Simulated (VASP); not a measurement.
# Ga2SiS (Pmmm) in VASP: a series of runs

The runs below take Ga2SiS through relaxation of cell and atoms, single point, with PBE.

Program: VASP 6.6.1. These are calculated values, not measurements. Logs are shortened: lines on timing, memory, paths and dates and some standing lists are left out, and cuts for length are marked.

## 1. The cell of the first run

Symmetry: Pmmm, No. 47, orthorhombic system. Conventional cell: a = 3.696 Å, b = 4.336 Å, c = 4.962 Å, α = 90.00°, β = 90.00°, γ = 90.00°. Within 2.5 Å of Ga (site symmetry m2m) lie 2 Ga at 1.90 to 2.44 Å. Within 2.5 Å of Si (site symmetry mmm) lie 2 S at 1.85 Å. Within 2.5 Å of S (site symmetry mmm) lie 2 Si at 1.85 Å.

The cell was generated, and may not be a known phase.

## 2. Relaxation of cell and atoms, PBE

File INCAR:

```
PREC = Accurate ; ENCUT = 500
EDIFF = 1E-7 ; ISMEAR = 0
SIGMA = 0.15 ; LREAL = False
LASPH = True ; NELM = 120
ALGO = Normal ; ISIF = 3
LWAVE = False ; LCHARG = False
GGA = PE ; IBRION = 2
NSW = 36 ; EDIFFG = -0.08
GGA_COMPAT = False ; NELMIN = 4
```

File KPOINTS:

```
Automatic mesh
0
Gamma
  4 3 3
```

File POSCAR:

```
Ga2SiS
1.0
    3.6955338500      0.0000000000      0.0000000000
    0.0000000000      4.3362967500      0.0000000000
    0.0000000000      0.0000000000      4.9620110900
Ga Si S
2 1 1
Direct
    0.0000000000      0.7186180800      0.0000000000
    0.0000000000      0.2813819200      0.0000000000
    0.5000000000      0.5000000000      0.5000000000
    0.0000000000      0.5000000000      0.5000000000
```

Potentials or basis: VASP PAW PBE potentials, release 64 (Ga_d, Si, S).

On the command line:

```console
cat potpaw_PBE.64/Ga_d/POTCAR potpaw_PBE.64/Si/POTCAR potpaw_PBE.64/S/POTCAR > POTCAR
mpirun -np 1 vasp_std > vasp.out
```

OUTCAR:

```text
PREC = Accurate
   ENCUT = 500
   EDIFF = 1E-7
   ISMEAR = 0
   LREAL = False
   LASPH = True
   NELM = 120
   ISIF = 3
   GGA = PE
   IBRION = 2
   NSW = 36
   EDIFFG = -0.08
   NELMIN = 4

 ion  position               nearest neighbor table
   1  0.000  0.719  0.000-   2 1.90   2 2.44   4 2.66   4 2.66
   2  0.000  0.281  0.000-   1 1.90   1 2.44   4 2.66   4 2.66
   3  0.500  0.500  0.500-   4 1.85   4 1.85
   4  0.000  0.500  0.500-   3 1.85   3 1.85   1 2.66   1 2.66   2 2.66   2 2.66

  LATTYP: Found a simple orthorhombic cell.
 ALAT       =     3.6955338500
 B/A-ratio  =     1.1733884537
 C/A-ratio  =     1.3427048138

  Lattice vectors:

 A1 = (   3.6955338500,   0.0000000000,   0.0000000000)
 A2 = (   0.0000000000,   4.3362967500,   0.0000000000)
 A3 = (   0.0000000000,   0.0000000000,   4.9620110900)

Analysis of symmetry for initial positions (statically):
=====================================================================
 Subroutine PRICEL returns:
 Original cell was already a primitive cell.

 Routine SETGRP: Setting up the symmetry group for a
 simple orthorhombic supercell.

 Subroutine GETGRP returns: Found  8 space group operations
 (whereof  8 operations were pure point group operations)
 out of a pool of  8 trial point group operations.

The static configuration has the point symmetry D_2h.

Analysis of symmetry for dynamics (positions and initial velocities):
=====================================================================
 Subroutine PRICEL returns:
 Original cell was already a primitive cell.

 Routine SETGRP: Setting up the symmetry group for a
 simple orthorhombic supercell.

 Subroutine GETGRP returns: Found  8 space group operations
 (whereof  8 operations were pure point group operations)
 out of a pool of  8 trial point group operations.

The dynamic configuration has the point symmetry D_2h.

 Subroutine INISYM returns: Found  8 space group operations
 (whereof  8 operations are pure point group operations),
 and found     1 'primitive' translations

----------------------------------------------------------------------------------------

                                     Primitive cell

  volume of cell :      79.5159

  direct lattice vectors                    reciprocal lattice vectors
     3.695533850  0.000000000  0.000000000     0.270596899  0.000000000  0.000000000
     0.000000000  4.336296750  0.000000000     0.000000000  0.230611524  0.000000000
     0.000000000  0.000000000  4.962011090     0.000000000  0.000000000  0.201531190

  length of vectors
     3.695533850  4.336296750  4.962011090     0.270596899  0.230611524  0.201531190

  position of ions in fractional coordinates (direct lattice)
     0.000000000  0.718618080  0.000000000
     0.000000000  0.281381920  0.000000000
     0.500000000  0.500000000  0.500000000
     0.000000000  0.500000000  0.500000000

  ion indices of the primitive-cell ions
   primitive index   ion index
                 1           1
                 2           2
                 3           3
                 4           4

----------------------------------------------------------------------------------------

 KPOINTS: Automatic mesh

Automatic generation of k-mesh.
 Grid dimensions read from file:
 generate k-points for:    4    3    3

 Generating k-lattice:

  Cartesian coordinates                     Fractional coordinates (reciprocal lattice)
     0.067649225  0.000000000  0.000000000     0.250000000  0.000000000  0.000000000
     0.000000000  0.076870508  0.000000000     0.000000000  0.333333333  0.000000000
     0.000000000  0.000000000  0.067177063     0.000000000  0.000000000  0.333333333

  Length of vectors
     0.067649225  0.076870508  0.067177063

  Shift w.r.t. Gamma in fractional coordinates (k-lattice)
     0.000000000  0.000000000  0.000000000

 Subroutine IBZKPT returns following result:
 ===========================================

 Found     12 irreducible k-points:

 Following reciprocal coordinates:
            Coordinates               Weight
  0.000000  0.000000  0.000000      1.000000
  0.250000  0.000000  0.000000      2.000000
  0.500000  0.000000  0.000000      1.000000
  0.000000  0.333333  0.000000      2.000000
  0.250000  0.333333  0.000000      4.000000
  0.500000  0.333333  0.000000      2.000000
  0.000000  0.000000  0.333333      2.000000
  0.250000  0.000000  0.333333      4.000000
  0.500000  0.000000  0.333333      2.000000
  0.000000  0.333333  0.333333      4.000000
  0.250000  0.333333  0.333333      8.000000
  0.500000  0.333333  0.333333      4.000000
   k-points           NKPTS =     12   k-points in BZ     NKDIM =     12   number of bands    NBANDS=     22
   number of dos      NEDOS =    301   number of ions     NIONS =      4
   total plane-waves  NPLWV =  32256
   dimension x,y,z NGX =    28 NGY =   32 NGZ =   36
   dimension x,y,z NGXF=    56 NGYF=   64 NGZF=   72
   ions per type =               2   1   1
   NGX,Y,Z   is equivalent  to a cutoff of  12.60, 12.27, 12.06 a.u.
   NGXF,Y,Z  is equivalent  to a cutoff of  25.19, 24.54, 24.12 a.u.
 SYSTEM =  unknown system
   PREC   = accura    normal or accurate (medium, high low for compatibility)
   ISTART =      0    job   : 0-new  1-cont  2-samecut
   ICHARG =      2    charge: 1-file 2-atom 10-const
   ISPIN  =      1    spin polarized calculation?
   LNONCOLLINEAR =      F non collinear calculations
   LSORBIT =      F    spin-orbit coupling
   LASPH  =      T    aspherical Exc in radial PAW
   ENCUT  =  500.0 eV  36.75 Ry    6.06 a.u.   6.74  7.91  9.05*2*pi/ulx,y,z
   NELM   =    120;   NELMIN=  4; NELMDL= -5     # of ELM steps
   EDIFF  = 0.1E-06   stopping-criterion for ELM
   LREAL  =      F    real-space projection
   EDIFFG = -.8E-01   stopping-criterion for IOM
   NSW    =     36    number of steps for IOM
   IBRION =      2    ionic relax: 0-MD 1-quasi-New 2-CG
   NFREE  =      1    steps in history (QN), initial steepest desc. (CG)
   ISIF   =      3    stress and relaxation
   ISYM   =      2    0-nonsym 1-usesym 2-fastsym
   POTIM  = 0.5000    time-step for ionic-motion
   TEBEG  =    0.0;   TEEND  =   0.0 temperature during run
   PSTRESS=    0.0 pullay stress
   NELECT =      36.0000    total number of electrons
   NUPDOWN=      -1.0000    fix difference up-down
   EMIN   =  10.00;   EMAX   =-10.00  energy-range for DOS
   EFERMI =   0.00;   METHOD = LEGACY
   ISMEAR =     0;   SIGMA  =   0.15  broadening in eV -4-tet -1-fermi 0-gaus
   EFERMI_NEDOS =   21; number of points for ismear=-14 and -15
   IALGO  =     38    algorithm
   IMIX   =      4    mixing-type and parameters
     AMIX     =   0.40;   BMIX     =  1.00
     AMIX_MAG =   1.60;   BMIX_MAG =  1.00
  volume/ion in A,a.u.               =      19.88       134.15
  Fermi-wavevector in a.u.,A,eV,Ry     =   1.257065  2.375508 21.500091  1.580212
  Thomas-Fermi vector in A             =   2.390742
   LORBIT       =      0    0 simple, 1 ext, 2 COOP (PROOUT), +10 PAW based schemes
   GGA     = PE    functional components
   LHFCALC =     F    Hartree Fock is set to
   AEXX    =    0.0000 exact exchange contribution
   IVDW    =     0    specifies the selected vdW correction
   LEPSILON=     F    determine dielectric tensor
   LRPA    =     F    only Hartree local field effects (RPA)
 conjugate gradient relaxation of ions
 non-spin polarized calculation
 Gauss-broadening in eV      SIGMA  =   0.15
  energy-cutoff  :      500.00
  volume of cell :       79.52
 maximum number of plane-waves:      2026
 NGX is ok and might be reduce to    28

--------------------------------------- Ionic step        1  -------------------------------------------

 number of electron      35.9999996 magnetization

 Free energy of the ion-electron system (eV)
  ---------------------------------------------------
  ext. energy  EPLUGINS =         0.00000000
  ---------------------------------------------------
  free energy    TOTEN  =        -7.86003759 eV

  energy without entropy =       -7.83591892  energy(sigma->0) =       -7.84797825

 E-fermi :   5.6795     XC(G=0):  -9.8370

 val. band max:        5.6232257455   @ k =   0.2500   0.0000   0.3333
 cond. band min:       5.7087506339   @ k =   0.2500   0.3333   0.0000
 fundamental gap:      0.0855248883
 Fermi energy:         5.6794543222

 k-point     1 :       0.0000    0.0000    0.0000
  band No.  band energies     occupation
      1     -11.8609      2.00000
      2     -11.4385      2.00000
      3     -10.7474      2.00000
      4     -10.6169      2.00000
      5     -10.0833      2.00000
      6     -10.0117      2.00000
[... 396 lines left out ...]
  FREE ENERGIE OF THE ION-ELECTRON SYSTEM (eV)
  ---------------------------------------------------
  free  energy   TOTEN  =       -11.7282484099 eV

  energy  without entropy=      -11.6999714889  energy(sigma->0) =      -11.71410995

[... ionic steps 4 to 10 ...]

--------------------------------------- Ionic step       11  -------------------------------------------

 number of electron      35.9999983 magnetization

------------------------ aborting loop because EDIFF is reached ----------------------------------------

  FORCE on cell =-STRESS in cart. coord.  units (eV):
  Direction    XX          YY          ZZ          XY          YZ          ZX
  --------------------------------------------------------------------------------------
  -------------------------------------------------------------------------------------
  Total       -0.1966524      0.0375429      0.1672421     -0.0000000      0.0000000      0.0000000
  in kB       -2.4852669      0.4744624      2.1135829     -0.0000000      0.0000000      0.0000000
  external PRESSURE =       0.0342595 kB  Pullay stress =       0.0000000 kB
[... 61 lines left out ...]
  energy  without entropy=      -13.1401024199  energy(sigma->0) =      -13.14941887

--------------------------------------- Ionic step       13  -------------------------------------------

 number of electron      35.9999979 magnetization

 Free energy of the ion-electron system (eV)
  ---------------------------------------------------
  ext. energy  EPLUGINS =         0.00000000
  ---------------------------------------------------
  free energy    TOTEN  =       -13.15997680 eV

  energy without entropy =      -13.14086890  energy(sigma->0) =      -13.15042285

 E-fermi :   1.9078     XC(G=0):  -7.8320

 val. band max:        1.8123934649   @ k =   0.5000   0.0000   0.3333
 cond. band min:       1.9226051007   @ k =   0.5000   0.3333   0.0000
 fundamental gap:      0.1102116358
 Fermi energy:         1.9077594823

 k-point     1 :       0.0000    0.0000    0.0000
  band No.  band energies     occupation
      1     -12.9203      2.00000
      2     -12.8296      2.00000
      3     -12.7790      2.00000
      4     -12.7532      2.00000
      5     -12.7403      2.00000
      6     -12.7158      2.00000
[... 320 lines left out ...]
  FREE ENERGIE OF THE ION-ELECTRON SYSTEM (eV)
  ---------------------------------------------------
  free  energy   TOTEN  =       -13.1599768015 eV

  energy  without entropy=      -13.1408689011  energy(sigma->0) =      -13.15042285

 reached required accuracy - stopping structural energy minimisation
```

Run time: 3.6 min. Hardware: 1 thread of Intel Xeon 8481C, shared host; peak memory 0.19 GiB.

Results:

- Free energy: -13.1600 eV
- Relaxed volume: 31.71 Å³/atom
- Relaxed cell: a = 4.450 Å, b = 5.339 Å, c = 5.339 Å, α = 90.00°, β = 90.00°, γ = 90.00°
- Space group after relaxing (to 0.1 Å): Pmmm (No. 47)
- Energy gained by relaxing: 1325.0 meV/atom
- Ionic steps: 13
- Pressure after relaxing: 0.0 GPa
- Largest force after relaxing: 0.040 eV/Å
- Band gap on the k mesh: zero (bands 18 and 19 overlap by 1.99 eV)

Forces on the atoms (eV/Å):
```
Ga   0.000  0.040  0.000
Ga   0.000 -0.040  0.000
Si   0.000  0.000  0.000
S    0.000  0.000  0.000
```

Stress tensor (GPa, compression positive):
```
 0.04  0.00  0.00
 0.00 -0.10  0.00
 0.00  0.00  0.06
```

The path:
```csv
step,energy change (eV),largest force (eV/Å),pressure (GPa),volume (Å³)
1,0.0000,11.1674,39.24,79.52
2,1.7512,21.7374,8.62,146.16
3,-3.8682,6.4403,8.30,102.54
4,-3.9085,6.1384,8.97,101.25
5,-4.9243,0.1840,-2.21,134.46
6,-5.0744,1.1735,-0.85,121.60
7,-5.2316,0.5809,0.88,118.22
8,-5.2362,0.4679,1.29,117.56
9,-5.2732,0.1448,0.77,120.49
10,-5.2865,0.2340,0.29,124.05
11,-5.2983,0.1441,0.00,126.78
12,-5.2987,0.1275,-0.06,127.34
13,-5.2999,0.0395,0.00,126.85
```

Final structure:
```xyz
4
Lattice="4.4500 0.0000 0.0000 0.0000 5.3394 0.0000 0.0000 0.0000 5.3386" Properties=species:S:1:pos:R:3 pbc="T T T"
Ga    0.0000    3.9429    0.0000
Ga    0.0000    1.3965    0.0000
Si    2.2250    2.6697    2.6693
S     0.0000    2.6697    2.6693
```

Caveat: the k points lie up to 0.39 Å⁻¹ apart in the final cell, too coarse for converged energies and pressures of a metal; the volume moved by over 15 % at a fixed basis, so the end points are rough; the relaxation stopped at a loose force limit of 0.08 eV/Å, so its end isn't a converged minimum.

## 3. Single point, PBE

This run uses another cell than the first one, of 32.47 Å³/atom.

File INCAR:

```
ALGO = Normal ; EDIFF = 1E-6
ENCUT = 500 ; GGA = PE
GGA_COMPAT = F ; ISIF = 2
ISMEAR = 0 ; LASPH = T
LCHARG = T ; LELF = T
LREAL = F ; LVHAR = T
LWAVE = F ; NBANDS = 26
NELM = 120 ; PREC = Accurate
SIGMA = 0.15
```

File KPOINTS:

```
k-points
0
Gamma
  4 3 3
```

File POSCAR:

```
Ga2SiS
1.0
    4.4579247970      0.0000000000      0.0000000000
    0.0000000000      5.3680194161      0.0000000000
    0.0000000000      0.0000000000      5.4278378087
Ga Si S
2 1 1
Direct
    0.0000000000      0.7385359474      0.0000000000
    0.0000000000      0.2614640526      0.0000000000
    0.5000000000      0.5000000000      0.5000000000
    0.0000000000      0.5000000000      0.5000000000
```

Potentials or basis: VASP PAW PBE potentials, release 64 (Ga_d, Si, S).

On the command line:

```console
cat potpaw_PBE.64/Ga_d/POTCAR potpaw_PBE.64/Si/POTCAR potpaw_PBE.64/S/POTCAR > POTCAR
mpirun -np 1 vasp_std > vasp.out
```

Run time: 40 s. Hardware: 1 thread of Intel Xeon 8481C, shared host; peak memory 0.24 GiB.

Results (log left out):

| Property | Result |
| --- | --- |
| Free energy | -13.1920 eV |
| Pressure | -0.4 GPa |
| Largest force | 0.027 eV/Å |
| Band gap on the k mesh | zero (bands 18 and 19 overlap by 2.06 eV) |

Forces on the atoms (eV/Å):
```
Ga   0.000 -0.027  0.000
Ga   0.000  0.027  0.000
Si   0.000  0.000  0.000
S    0.000  0.000  0.000
```

Stress tensor (GPa, compression positive):
```
-0.15  0.00  0.00
 0.00 -0.40  0.00
 0.00  0.00 -0.66
```

Levels at points of the mesh, in eV from the Fermi level:
| k point | band 14 | band 15 | band 16 | band 17 | band 18 | band 19 | band 20 | band 21 | band 22 | band 23 |
| --- | --- | --- | --- | --- | --- | --- | --- | --- | --- | --- |
| (0.00, 0.00, 0.00) | -4.66 | -4.62 | -4.28 | -1.19 | -0.91 | 1.87 | 2.12 | 2.34 | 3.05 | 3.22 |
| (0.50, 0.00, 0.00) | -4.14 | -3.70 | -0.84 | -0.79 | -0.54 | -0.34 | -0.30 | 1.61 | 3.38 | 3.52 |

Caveat: the k points lie up to 0.39 Å⁻¹ apart, too coarse for converged energies and pressures of a metal.

(Continued in part 2 of 2.)

The gap in the log of VASP goes by the Fermi energy; the results here count the filled bands.